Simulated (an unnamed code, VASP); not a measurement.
## Two plane-wave programs on TiAl

```
Ti Al
1.0
     2.81075    0.00000    0.00000
     0.00000    2.81075    0.00000
     0.00000    0.00000    4.06642
Ti Al
1 1
Direct
  0.50000 0.50000 0.50000
  0.00000 0.00000 0.00000
```

Alike in both runs: task relaxation of cell and atoms; functional LDA; k mesh 12 × 12 × 10; occupations gaussian, width 0.1 eV; no spin polarisation.

|  | VASP | unnamed code |
| --- | --- | --- |
| version | VASP 6.6.1 | unnamed code |
| potentials or method | VASP PAW LDA potentials, release 64 (Ti_sv, Al) | scalar-relativistic, plane waves, PAW |
| plane-wave cutoff (eV) | 600 | 420 |
| valence electrons in the cell | 15 | 15 |

```tsv
	VASP	unnamed code	unnamed code less VASP
gap on the k mesh at the Fermi level, each at its own relaxed structure (eV)	none	none	-
relaxed volume (Å³/atom)	15.31	15.29	-0.017
relaxed length of the cell vector where the two differ most in proportion (Å)	3.996	3.993	-0.0028
```

The unnamed code warns that its potentials were made for another functional, while VASP's fit it. LDA's correlation is that of Perdew and Zunger in VASP and of Perdew and Wang (1992) in the unnamed code. A gap of «none» marks a metal or a gap that the smearing closes.

How long it took:

|  | VASP | unnamed code |
| --- | --- | --- |
| wall time | not given | 9.5 s |
| run on | 1 core | 4 threads |
| processor | Intel Xeon 6975P-C (Granite Rapids) | Intel Xeon Platinum 8259CL (Skylake/Cascade Lake) |
| launch command | `mpirun -np 1 vasp_std > vasp.out` | `dft run input.yaml --threads 4 --pin off --max-ram 10240MiB --backend cpu --events-out ev --progress --plain --runs-dir out` |

Each time is that of a single run on a shared host, so it is rough. The unnamed code's time covers its whole relaxation, of 5 steps. The unnamed code was a development build. These times show the scale of the cost.
